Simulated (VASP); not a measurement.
Here is a VASP 6.6.1 calculation.

Contents of INCAR:

```
ALGO = Normal ; EDIFF = 1E-6
ENCUT = 500 ; GGA_COMPAT = False
ISIF = 2 ; ISMEAR = 0
LASPH = True ; LCHARG = False
LREAL = False ; LWAVE = False
NBANDS = 16 ; NELM = 120
PREC = Accurate ; SIGMA = 0.01
```

File KPOINTS:

```
k-points
0
Gamma
  4 4 4
```

The input POSCAR:

```
GaAs
1.0
    0.0000000000      2.8330850947      2.8330850947
    2.8330850947      0.0000000000      2.8330850947
    2.8330850947      2.8330850947      0.0000000000
Ga As
1 1
Direct
    0.0000000000      0.0000000000      0.0000000000
    0.2500000000      0.2500000000      0.2500000000
```

Potentials or basis: VASP PAW LDA potentials, release 64 (Ga_d, As).

Run with:

```console
$ cat potpaw_LDA.64/Ga_d/POTCAR potpaw_LDA.64/As/POTCAR > POTCAR
$ mpirun -np 1 vasp_std > vasp.out
```

Problem. Estimate the band gap on the k mesh.

Solution. 0.26 eV, direct.

Problem. What does it give for the pressure?

Solution. -1.8 GPa.

Caveat: the k points lie up to 0.48 Å⁻¹ apart.

Run time: the LDA single point behind this (2 atoms in its input) needed 11 s (wall time) on one MPI rank of Intel Xeon 6975P-C. The host was shared with other jobs.
